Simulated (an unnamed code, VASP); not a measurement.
# Two plane-wave programs on Al3GaIr

```xyz
5
Lattice="4.0096 0.0000 0.0000 0.0000 4.0096 0.0000 0.0000 0.0000 4.0096" Properties=species:S:1:pos:R:3 pbc="T T T"
Al    0.0000    2.0048    0.0000
Al    0.0000    0.0000    2.0048
Al    2.0048    0.0000    0.0000
Ga    0.0000    0.0000    0.0000
Ir    2.0048    2.0048    2.0048
```

Change from the starting cell: species swapped into the KMgF3 type (Pm-3m, No. 221).

Alike in both runs: task relaxation of cell and atoms; functional PBE; k mesh 4 × 4 × 4; occupations gaussian, width 0.1 eV; no spin polarisation.

```csv
,VASP,unnamed code
version,VASP 6.6.1,unnamed code
potentials or method,"VASP PAW PBE potentials, release 64 (Al, Ga_d, Ir)","scalar-relativistic, plane waves, PAW"
plane-wave cutoff (eV),600,420
valence electrons in the cell,31,39
```

```tsv
	VASP	unnamed code	unnamed code less VASP
gap on the k mesh at the Fermi level, each at its own relaxed structure (eV)	none	none	-
relaxed volume (Å³/atom)	19.54	19.50	-0.036
relaxed length of the cell vector where the two differ most in proportion (Å)	4.606	4.603	-0.0028
```

A gap of «none» marks a metal or a gap that the smearing closes. VASP's potentials hold 31 valence electrons a cell and the unnamed code's 39, so a difference there can come from the potentials and not from the codes.

The k mesh is coarse, so the values compare programs but aren't converged. Neither program's run includes spin-orbit coupling. Noted on VASP's run: the volume moved by over 15 %.

Time and hardware:

- unnamed code: 8 s of wall time on 1 thread of an Intel Xeon 6975P-C (Granite Rapids), started by `dft run input.yaml --threads 1 --pin off --max-ram 2560MiB --backend cpu --events-out ev --progress --plain --runs-dir out`.

Each run was timed once on a shared host, so it is rough. The unnamed code's time covers its whole relaxation, of 9 steps. The unnamed code was a development build. These times show the scale of the cost.
